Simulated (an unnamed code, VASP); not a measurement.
# LiMg2 in VASP and in the unnamed code

```
Li Mg
1.0
     5.43018   -1.72692    0.00000
     5.43018    1.72692    0.00000
    -1.09797    0.00000    3.28635
Li Mg
1 2
Direct
  0.50000 0.50000 0.50000
  0.84132 0.84132 0.84114
  0.15868 0.15868 0.15886
```

Change from the starting cell: volume scaled by 1, PAW files.

Alike in both runs: task electric field gradients; functional LDA; k mesh 11 × 11 × 11; occupations fermi-dirac, width 0.05 eV; no spin polarisation.

```csv
,VASP,unnamed code
version,VASP 6.6.1,unnamed code
potentials or method,"VASP PAW LDA potentials, release 64 (Li_sv, Mg)","PAW with the unnamed code's default frozen-core files, scalar-relativistic"
plane-wave cutoff (eV),520,420
valence electrons in the cell,7,23
```

```tsv
	VASP	unnamed code	unnamed code less VASP
size of Vzz on the site where it differs most (V/Å²)	3.0	2.9	-0.04
```

LDA's correlation is that of Perdew and Zunger in VASP and of Perdew and Wang (1992) in the unnamed code. VASP's potentials hold 7 valence electrons a cell and the unnamed code's 23, so a difference there can come from the potentials and not from the codes.

Noted on VASP's run: the cutoff is under 1.25 times that of the potentials, so the pressure is a little rough.

Run times:

- unnamed code: 20 s of wall time on 1 thread of an Arm Neoverse V1, started by `dft run input.yaml --threads 1 --pin off --max-ram 3072MiB --backend cpu --events-out ev --progress --plain --runs-dir out`.

Each time is that of a single run on a host shared with other jobs, which can slow it. A run may also have computed things that aren't shown. The unnamed code was a development build. These times show the scale of the cost.
